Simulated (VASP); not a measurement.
SiO2:

```
Si O
1.0
     7.08175    0.00000    0.00000
     0.00000    7.08175    0.00000
     0.00000    0.00000    7.08175
Si O
8 16
Direct
  0.97798 0.52202 0.47798
  0.52202 0.47798 0.97798
  0.47798 0.97798 0.52202
  0.02202 0.02202 0.02202
  0.71676 0.78324 0.21676
  0.78324 0.21676 0.71676
  0.21676 0.71676 0.78324
  0.28324 0.28324 0.28324
  0.86084 0.33646 0.53936
  0.36084 0.16354 0.46064
  0.13916 0.83646 0.96064
  0.16354 0.46064 0.36084
  0.96064 0.13916 0.83646
  0.46064 0.36084 0.16354
  0.33646 0.53936 0.86084
  0.53936 0.86084 0.33646
  0.15244 0.15244 0.15244
  0.34756 0.84756 0.65244
  0.65244 0.34756 0.84756
  0.84756 0.65244 0.34756
  0.63916 0.66354 0.03936
  0.03936 0.63916 0.66354
  0.66354 0.03936 0.63916
  0.83646 0.96064 0.13916
```

Base run:

| Item | Value |
| --- | --- |
| Program | VASP 6.6.1 |
| Functional | LDA |
| Potentials or basis | VASP PAW LDA potentials, release 64 (Si, O) |
| Cutoff | 520 eV |
| k mesh | 3 × 3 × 3 |
| Occupations | fermi-dirac, width 0.02 eV |
| Spin | no spin polarisation |

Its results: band gap on the k mesh 5.59 eV (least direct gap 5.59 eV); pressure -1.0 GPa; largest force 0.068 eV/Å.

**Question.** The run is repeated on the same cell with these changes: functional from LDA to PBE; potentials or basis from VASP PAW LDA potentials, release 64 (Si, O) to VASP PAW PBE potentials, release 64 (Si, O). What comes out?

**Answer.** Band gap on the k mesh 5.82 eV (least direct gap 5.83 eV); pressure 4.6 GPa; largest force 0.286 eV/Å.

Caveats: the cell stands under pressure (at least some runs).

Cost: of two timed runs behind this (inputs of 24 atoms), the shorter took 2.3 min of wall time and the longer 2.6 min, on one MPI rank of Intel Xeon Platinum 8488C (Sapphire Rapids). Launch command: `mpirun -np 1 vasp_std > vasp.out`. The hosts were shared with other jobs.
